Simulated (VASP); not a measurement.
# ReP2 (P-3m1) in VASP: single point with PBEsol

Aim: the single point of ReP2 with PBEsol.

Program: VASP 6.6.1. These are calculated values, not measurements. Logs are shortened: lines on timing, memory, paths and dates and some standing lists are left out, and cuts for length are marked.

## 1. The cell of the first run

Symmetry: P-3m1, No. 164, trigonal system. The conventional cell has a = 3.048 Å, b = 3.048 Å, c = 5.097 Å, α = 90.00°, β = 90.00°, γ = 120.00°. Within 3.2 Å of Re (site symmetry -3m) lie 6 P at 2.43 Å and 6 Re at 3.05 Å. Within 3.2 Å of P (site symmetry 3m) lie 3 Re at 2.43 Å and 9 P at 2.48 to 3.05 Å.

## 2. Single point, PBEsol

POSCAR

```
ReP2
1.0
    3.0483626250      0.0000000000      0.0000000000
   -1.5241813125      2.6399594732      0.0000000000
    0.0000000000      0.0000000000      5.0966588660
Re P
1 2
Direct
    0.0000000000      0.0000000000      0.0000000000
    0.3333333333      0.6666666667      0.3284640864
    0.6666666667      0.3333333333      0.6715359136
```

INCAR.step1

```
SYSTEM = ReP2
ALGO = Normal
EDIFF = 1E-7
ENCUT = 520
GGA = PS
ISIF = 2
ISMEAR = 0
LASPH = .TRUE.
LCHARG = .TRUE.
LMAXMIX = 4
LREAL = .FALSE.
LWAVE = .FALSE.
NBANDS = 16
NELM = 80
PREC = Accurate
SIGMA = 0.05
```

KPOINTS.step1

```
k-points
0
G
  12 12 6
  0 0 0
```

INCAR.step2

```
SYSTEM = ReP2
ALGO = Normal
EDIFF = 1E-7
ENCUT = 520
GGA = PS
ICHARG = 11
ISIF = 2
ISMEAR = -5
LASPH = .TRUE.
LCHARG = .FALSE.
LMAXMIX = 4
LORBIT = 11
LREAL = .FALSE.
LWAVE = .FALSE.
NEDOS = 1001
NELM = 80
PREC = Accurate
SIGMA = 0.05
```

KPOINTS.step2

```
k-points
0
G
  18 18 9
  0 0 0
```

Potentials or basis: VASP PAW PBE potentials, release 64 (Re, P).

On the command line:

```console
$ cat potpaw_PBE.64/Re/POTCAR potpaw_PBE.64/P/POTCAR > POTCAR
$ cp INCAR.step1 INCAR
$ cp KPOINTS.step1 KPOINTS
$ mpirun -np 1 vasp_std > vasp.out
$ cp INCAR.step2 INCAR
$ cp KPOINTS.step2 KPOINTS
$ mpirun -np 1 vasp_std > vasp.out
```

OUTCAR:

```text
SYSTEM = ReP2
   EDIFF = 1E-7
   ENCUT = 520
   GGA = PS
   ICHARG = 11
   ISIF = 2
   ISMEAR = -5
   LASPH = .TRUE.
   LORBIT = 11
   LREAL = .FALSE.
   NELM = 80
   PREC = Accurate

 ion  position               nearest neighbor table
   1  0.000  0.000  0.000-   2 2.43   3 2.43   3 2.43   2 2.43   3 2.43   2 2.43
   2  0.333  0.667  0.328-   1 2.43   1 2.43   1 2.43   3 2.48   3 2.48   3 2.48
   3  0.667  0.333  0.672-   1 2.43   1 2.43   1 2.43   2 2.48   2 2.48   2 2.48

  LATTYP: Found a hexagonal cell.
 ALAT       =     3.0483626250
 C/A-ratio  =     1.6719332615

  Lattice vectors:

 A1 = (   3.0483626250,   0.0000000000,   0.0000000000)
 A2 = (  -1.5241813125,   2.6399594732,   0.0000000000)
 A3 = (   0.0000000000,   0.0000000000,   5.0966588660)

Analysis of symmetry for initial positions (statically):
=====================================================================
 Subroutine PRICEL returns:
 Original cell was already a primitive cell.

 Routine SETGRP: Setting up the symmetry group for a
 hexagonal supercell.

 Subroutine GETGRP returns: Found 12 space group operations
 (whereof 12 operations were pure point group operations)
 out of a pool of 24 trial point group operations.

The static configuration has the point symmetry D_3d.

Analysis of symmetry for dynamics (positions and initial velocities):
=====================================================================
 Subroutine PRICEL returns:
 Original cell was already a primitive cell.

 Routine SETGRP: Setting up the symmetry group for a
 hexagonal supercell.

 Subroutine GETGRP returns: Found 12 space group operations
 (whereof 12 operations were pure point group operations)
 out of a pool of 24 trial point group operations.

The dynamic configuration has the point symmetry D_3d.

 Subroutine INISYM returns: Found 12 space group operations
 (whereof 12 operations are pure point group operations),
 and found     1 'primitive' translations

----------------------------------------------------------------------------------------

                                     Primitive cell

  volume of cell :      41.0156

  direct lattice vectors                    reciprocal lattice vectors
     3.048362625  0.000000000  0.000000000     0.328044962  0.189396847  0.000000000
    -1.524181313  2.639959473  0.000000000     0.000000000  0.378793694  0.000000000
     0.000000000  0.000000000  5.096658866     0.000000000  0.000000000  0.196206971

  length of vectors
     3.048362625  3.048362625  5.096658866     0.378793694  0.378793694  0.196206971

  position of ions in fractional coordinates (direct lattice)
     0.000000000  0.000000000  0.000000000
     0.333333333  0.666666667  0.328464086
     0.666666667  0.333333333  0.671535914

  ion indices of the primitive-cell ions
   primitive index   ion index
                 1           1
                 2           2
                 3           3

----------------------------------------------------------------------------------------

 KPOINTS: k-points

Automatic generation of k-mesh.
 Grid dimensions read from file:
 generate k-points for:   18   18    9

 Generating k-lattice:

  Cartesian coordinates                     Fractional coordinates (reciprocal lattice)
     0.018224720  0.010522047  0.000000000     0.055555556 -0.000000000  0.000000000
     0.000000000  0.021044094  0.000000000     0.000000000  0.055555556  0.000000000
     0.000000000  0.000000000  0.021800775     0.000000000  0.000000000  0.111111111

  Length of vectors
     0.021044094  0.021044094  0.021800775

  Shift w.r.t. Gamma in fractional coordinates (k-lattice)
     0.000000000  0.000000000  0.000000000

 TETIRR: Found   4263 inequivalent tetrahedra from    17496

 Subroutine IBZKPT returns following result:
 ===========================================

 Found    293 irreducible k-points:

 Following reciprocal coordinates:
            Coordinates               Weight
  0.000000  0.000000  0.000000      1.000000
  0.055556  0.000000  0.000000      6.000000
  0.111111  0.000000  0.000000      6.000000
  0.166667  0.000000  0.000000      6.000000
  0.222222  0.000000  0.000000      6.000000
  0.277778  0.000000  0.000000      6.000000
[... 16 lines left out ...]
  0.333333  0.111111  0.000000     12.000000
  0.388889  0.111111  0.000000     12.000000
 [... further k-points ...]
   k-points           NKPTS =    293   k-points in BZ     NKDIM =    293   number of bands    NBANDS=     12
   number of dos      NEDOS =   1001   number of ions     NIONS =      3
   total plane-waves  NPLWV =  23040
   dimension x,y,z NGX =    24 NGY =   24 NGZ =   40
   dimension x,y,z NGXF=    48 NGYF=   48 NGZF=   80
   ions per type =               1   2
   NGX,Y,Z   is equivalent  to a cutoff of  13.09, 13.09, 13.05 a.u.
   NGXF,Y,Z  is equivalent  to a cutoff of  26.18, 26.18, 26.09 a.u.
 SYSTEM =  ReP2
   PREC   = accura    normal or accurate (medium, high low for compatibility)
   ISTART =      0    job   : 0-new  1-cont  2-samecut
   ICHARG =     11    charge: 1-file 2-atom 10-const
   ISPIN  =      1    spin polarized calculation?
   LNONCOLLINEAR =      F non collinear calculations
   LSORBIT =      F    spin-orbit coupling
   LASPH  =      T    aspherical Exc in radial PAW
   ENCUT  =  520.0 eV  38.22 Ry    6.18 a.u.   5.67  5.67  9.48*2*pi/ulx,y,z
   NELM   =     80;   NELMIN=  2; NELMDL=  0     # of ELM steps
   EDIFF  = 0.1E-06   stopping-criterion for ELM
   LREAL  =      F    real-space projection
   EDIFFG = 0.1E-05   stopping-criterion for IOM
   NSW    =      0    number of steps for IOM
   IBRION =     -1    ionic relax: 0-MD 1-quasi-New 2-CG
   NFREE  =      0    steps in history (QN), initial steepest desc. (CG)
   ISIF   =      2    stress and relaxation
   ISYM   =      2    0-nonsym 1-usesym 2-fastsym
   POTIM  = 0.5000    time-step for ionic-motion
   TEBEG  =    0.0;   TEEND  =   0.0 temperature during run
   PSTRESS=    0.0 pullay stress
   NELECT =      17.0000    total number of electrons
   NUPDOWN=      -1.0000    fix difference up-down
   EMIN   =  10.00;   EMAX   =-10.00  energy-range for DOS
   EFERMI =   0.00;   METHOD = LEGACY
   ISMEAR =    -5;   SIGMA  =   0.05  broadening in eV -4-tet -1-fermi 0-gaus
   EFERMI_NEDOS =   21; number of points for ismear=-14 and -15
   IALGO  =     38    algorithm
   IMIX   =      4    mixing-type and parameters
     AMIX     =   0.40;   BMIX     =  1.00
     AMIX_MAG =   1.60;   BMIX_MAG =  1.00
  volume/ion in A,a.u.               =      13.67        92.26
  Fermi-wavevector in a.u.,A,eV,Ry     =   1.220604  2.306606 20.270955  1.489873
  Thomas-Fermi vector in A             =   2.355815
   LORBIT       =     11    0 simple, 1 ext, 2 COOP (PROOUT), +10 PAW based schemes
   GGA     = PS    functional components
   LHFCALC =     F    Hartree Fock is set to
   AEXX    =    0.0000 exact exchange contribution
   IVDW    =     0    specifies the selected vdW correction
   LEPSILON=     F    determine dielectric tensor
   LRPA    =     F    only Hartree local field effects (RPA)
 non-spin polarized calculation
 Fermi weights with tetrahedron method with Bloechl corrections
  energy-cutoff  :      520.00
  volume of cell :       41.02
 maximum number of plane-waves:      1122
 NGX is ok and might be reduce to    24

 number of electron      16.9999999 magnetization

 Free energy of the ion-electron system (eV)
  ---------------------------------------------------
  ext. energy  EPLUGINS =         0.00000000
  ---------------------------------------------------
  free energy    TOTEN  =       -25.50895158 eV

  energy without entropy =      -25.50895158  energy(sigma->0) =      -25.50895158

 E-fermi :  10.1125     XC(G=0): -12.5493

 val. band max:       10.2252998192   @ k =   0.0000   0.4444   0.3333
 cond. band min:      10.0876819075   @ k =  -0.2222  -0.4444   0.3333
 fundamental gap:     -0.1376179117
 Fermi energy:        10.1125384427

 k-point     1 :       0.0000    0.0000    0.0000
  band No.  band energies     occupation
      1      -5.9543      2.00000
      2      -0.3706      2.00000
      3       1.1538      2.00000
      4       6.6147      2.00000
      5       6.6147      2.00000
      6       7.8160      2.00000
      7       9.0460      2.00000
      8       9.0460      2.00000
      9      12.7456      0.00000
     10      12.7456      0.00000
     11      12.9956      0.00000
     12      12.9957      0.00000

 k-point     2 :       0.0556    0.0000    0.0000
  band No.  band energies     occupation
      1      -5.8893      2.00000
      2      -0.3594      2.00000
      3       1.2393      2.00000
      4       6.5050      2.00000
      5       6.6667      2.00000
      6       7.8210      2.00000
      7       8.9439      2.00000
      8       8.9855      2.00000
      9      11.8258      0.00000
     10      12.1816      0.00000
     11      13.1765      0.00000
     12      13.6012      0.00000

 k-point     3 :       0.1111    0.0000    0.0000
  band No.  band energies     occupation
      1      -5.6951      2.00000
      2      -0.3280      2.00000
      3       1.4904      2.00000
      4       6.2079      2.00000
      5       6.8101      2.00000
      6       7.8053      2.00000
      7       8.6312      2.00000
      8       8.8279      2.00000
      9      10.6248     -0.09076
     10      11.5783      0.00000
     11      12.9088      0.00000
     12      14.3073      0.00000
[... 286 lines left out ...]
 k-point    23 :       0.3333    0.1111    0.0000
  band No.  band energies     occupation
      1      -2.8259      2.00000
      2      -0.3040      2.00000
      3       2.6124      2.00000
      4       4.0947      2.00000
      5       5.6411      2.00000
      6       6.1254      2.00000
      7       7.0549      2.00000
      8       7.5185      2.00000
      9       9.7279      2.10904
     10      11.4284      0.00000
     11      12.7751      0.00000
     12      14.5705      0.00000

 k-point    24 :       0.3889    0.1111    0.0000
  band No.  band energies     occupation
      1      -2.0614      2.00000
      2      -0.6288      2.00000
      3       1.9741      2.00000
      4       4.4055      2.00000
      5       5.2212      2.00000
      6       6.2342      2.00000
      7       7.1094      2.00000
      8       7.4691      2.00000
      9       9.9807      1.42032
     10      11.6185      0.00000
     11      12.8705      0.00000
     12      13.8021      0.00000

 [... further k-points ...]

------------------------ aborting loop because EDIFF is reached ----------------------------------------

  FORCE on cell =-STRESS in cart. coord.  units (eV):
  Direction    XX          YY          ZZ          XY          YZ          ZX
  --------------------------------------------------------------------------------------
  -------------------------------------------------------------------------------------
  Total        0.1896854      0.1896854      0.3584907      0.0000000     -0.0000000      0.0000000
  in kB        7.4096048      7.4096048     14.0035796      0.0000000     -0.0000000      0.0000000
  external PRESSURE =       9.6075964 kB  Pullay stress =       0.0000000 kB

 VOLUME and BASIS-vectors are now :
 -----------------------------------------------------------------------------
  energy-cutoff  :      520.00
  volume of cell :       41.02
      direct lattice vectors                 reciprocal lattice vectors
     3.048362625  0.000000000  0.000000000     0.328044962  0.189396847  0.000000000
    -1.524181313  2.639959473  0.000000000     0.000000000  0.378793694  0.000000000
     0.000000000  0.000000000  5.096658866     0.000000000  0.000000000  0.196206971

 POSITION                                       TOTAL-FORCE (eV/Angst)
 -----------------------------------------------------------------------------------
      0.00000      0.00000      0.00000        -0.000000      0.000000      0.000000
     -0.00000      1.75997      1.67407        -0.000000      0.000000      0.068737
      1.52418      0.87999      3.42259         0.000000     -0.000000     -0.068737
 -----------------------------------------------------------------------------------
    total drift:                                0.000000      0.000000      0.000000

  FREE ENERGIE OF THE ION-ELECTRON SYSTEM (eV)
  ---------------------------------------------------
  free  energy   TOTEN  =       -25.5089515808 eV

  energy  without entropy=      -25.5089515808  energy(sigma->0) =      -25.50895158

 total charge

# of ion       s       p       d       tot
------------------------------------------
    1        0.529   0.636   5.088   6.253
    2        1.052   1.379   0.000   2.432
    3        1.052   1.379   0.000   2.432
--------------------------------------------------
tot          2.633   3.394   5.088  11.116
```

Run time: 96 s. Hardware: 1 thread of Intel Xeon 8481C, shared host; peak memory 0.28 GiB.

What came out:

```yaml
Valence_electrons_inside_the_program's_atomic_spheres: Re 6.25; P 2.43
```

Caveat: the PAW data sets were made with another functional, which shifts forces and pressure a little; spin-orbit coupling is left out, which moves the levels of the heavy elements; an odd number of electrons without spin polarisation forces a metal; a magnetic or distorted state may lie lower.
